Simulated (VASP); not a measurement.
Crystal: Li.

```xyz
1
Lattice="-1.4156 1.4156 1.3322 1.4156 -1.4156 1.3322 1.4156 1.4156 -1.3322" Properties=species:S:1:pos:R:3 pbc="T T T"
Li    0.0000    0.0000    0.0000
```

| Quantity | Value |
| --- | --- |
| Program | VASP 6.6.1 |
| Task | relaxation of cell and atoms |
| Functional | PBEsol |
| Potentials or basis | VASP PAW PBE potentials, release 64 (Li_sv) |
| Cutoff | 750 eV |
| k mesh | 10 × 10 × 10 |
| Occupations | gaussian, width 0.1 eV |
| Spin | no spin polarisation |

At the start: pressure 25.1 GPa; volume 10.68 Å³/atom.

Question: How do energy, volume and symmetry change on relaxing?

Answer: Over 5 steps the energy falls by 458.3 meV/atom and the volume is 19.76 Å³/atom (+85.1 %); space group I4/mmm (No. 139, to 0.1 Å) before and after.

Step by step:
```tsv
step	energy change (eV)	largest force (eV/Å)	pressure (GPa)	volume (Å³)
1	0.0000	0.0000	25.07	10.68
2	-0.2934	0.0000	10.61	13.47
3	-0.4367	0.0000	2.80	17.23
4	-0.3573	0.0000	-4.27	26.72
5	-0.4583	0.0000	0.11	19.76
```

Final structure:
```cif
data_structure
_symmetry_space_group_name_H-M 'P 1'
_symmetry_Int_Tables_number 1
_cell_length_a 2.9533
_cell_length_b 2.9533
_cell_length_c 2.9533
_cell_angle_alpha 107.621
_cell_angle_beta 107.621
_cell_angle_gamma 113.239
_cell_volume 19.76
loop_
_atom_site_label
_atom_site_type_symbol
_atom_site_fract_x
_atom_site_fract_y
_atom_site_fract_z
_atom_site_occupancy
Li1 Li 0.00000 0.00000 0.00000 1
```

Caveat: the volume moved by over 15 % at a fixed basis, so the end points are rough; the PAW data sets were made with another functional, which shifts forces and pressure a little.

The PBEsol cell relaxation behind this took 32 s (wall time) on one MPI rank of AMD EPYC 7R13 (Zen 3). Launch command: `mpirun -np 1 vasp_std > vasp.out`. The host was shared, so the time is rough.
